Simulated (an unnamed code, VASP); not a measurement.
Na2TlGaF6: VASP beside the unnamed code

```
Na Tl Ga F
1.0
     0.00000    4.42816    4.42816
     4.42816    0.00000    4.42816
     4.42816    4.42816    0.00000
Na Tl Ga F
2 1 1 6
Direct
  0.75000 0.75000 0.75000
  0.25000 0.25000 0.25000
  0.50000 0.50000 0.50000
  0.00000 0.00000 0.00000
  0.78592 0.21408 0.21408
  0.21408 0.21408 0.78592
  0.21408 0.78592 0.78592
  0.21408 0.78592 0.21408
  0.78592 0.21408 0.78592
  0.78592 0.78592 0.21408
```

Alike in both runs: functional PBEsol; k mesh 6 × 6 × 6; occupations gaussian, width 0.02 eV; no spin polarisation.

The unnamed code relaxed the structure, and its values are those at the end. VASP's run is a single point on that final structure, the one shown.

|  | VASP | unnamed code |
| --- | --- | --- |
| version | VASP 6.6.1 | unnamed code |
| potentials or method | VASP PAW PBE potentials, release 64 (Na_sv, Tl_d, Ga_d, F_h) | scalar-relativistic, plane waves, PAW |
| plane-wave cutoff (eV) | 1350 | 420 |
| valence electrons in the cell | 86 | 86 |

```csv
,VASP,unnamed code,unnamed code less VASP
gap on the k mesh at the Fermi level (eV),3.40,3.39,-0.002
least direct gap on the mesh (eV),3.89,3.89,-0.008
pressure (GPa),-0.1,0.0,+0.10
rms of the force components (eV/Å),0.025,0.000,-0.0244
```

VASP's potentials were made for PBE, not for PBEsol.

Neither program's run includes spin-orbit coupling.

Time and hardware:

- unnamed code: 72 s of wall time on 2 threads of an Intel Xeon at 2.5 GHz (Skylake/Cascade Lake), started by `dft run input.yaml --threads 2 --pin off --max-ram 5120MiB --backend cpu --events-out ev --progress --plain --runs-dir out`.

Each run was timed once on a host shared with other jobs, which can slow it. The unnamed code's time covers its whole relaxation, of 7 steps. The unnamed code was a development build. These times show the scale of the cost.
